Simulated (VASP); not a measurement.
Input of a VASP 6.6.1 run:

File POSCAR:

```
InP
1.0
    0.0000000000      2.9537876348      2.9537876348
    2.9537876348      0.0000000000      2.9537876348
    2.9537876348      2.9537876348      0.0000000000
In P
1 1
Direct
    0.0000000000      0.0000000000      0.0000000000
    0.2500000000      0.2500000000      0.2500000000
```

Contents of INCAR.step1:

```
ALGO     = Normal         # electronic algorithm
EDIFF    = 1E-5           # SCF threshold, eV
ENCUT    = 550            # plane-wave cutoff, eV
GGA      = PE             # functional
GGA_COMPAT= False        
ISMEAR   = 0              # smearing method
LASPH    = True           # aspherical terms in the spheres
LCHARG   = False          # write CHGCAR
LREAL    = False          # projectors in reciprocal space
LWAVE    = True           # write WAVECAR
NBANDS   = 16             # bands
NELM     = 120            # most SCF steps
PREC     = Accurate       # precision mode
SIGMA    = 0.01           # smearing width, eV
```

Contents of INCAR.step2:

```
ALGO     = Normal         # electronic algorithm
EDIFF    = 1E-6           # SCF threshold, eV
ENCUT    = 550            # plane-wave cutoff, eV
GGA_COMPAT= False        
ISIF     = 2              # what is computed and relaxed
ISMEAR   = 0              # smearing method
ISTART   = 1            
LASPH    = True           # aspherical terms in the spheres
LCHARG   = True           # write CHGCAR
LELF     = True           # ELF
LMIXTAU  = True         
LREAL    = False          # projectors in reciprocal space
LVHAR    = True         
LWAVE    = False          # write WAVECAR
METAGGA  = R2SCAN         # meta-GGA
NBANDS   = 16             # bands
NELM     = 120            # most SCF steps
PREC     = Accurate       # precision mode
SIGMA    = 0.01           # smearing width, eV
```

Contents of KPOINTS:

```
k-points
0
Gamma
  6 6 6
```

Potentials or basis: VASP PAW PBE potentials, release 64 (In_d, P).

Command:

```console
$ cat potpaw_PBE.64/In_d/POTCAR potpaw_PBE.64/P/POTCAR > POTCAR
$ cp INCAR.step1 INCAR
$ mpirun -np 1 vasp_std > vasp.out
$ cp INCAR.step2 INCAR
$ mpirun -np 1 vasp_std > vasp.out
```

Question: Predict the band gap on the k mesh.

Answer: 1.03 eV, direct.

Question: Predict the pressure.

Answer: -0.1 GPa.

Caveat: the PAW data sets were made with another functional, which shifts forces and pressure a little; spin-orbit coupling is left out, which moves the levels of the heavy elements. r2SCAN opens gaps a little over a GGA but as a rule still falls short of measured ones.

Run time: the r2SCAN single point behind this (2 atoms in its input) took 32 s of wall time on one MPI rank of Intel Xeon Platinum 8375C (Ice Lake). The host was shared, so the time is rough.
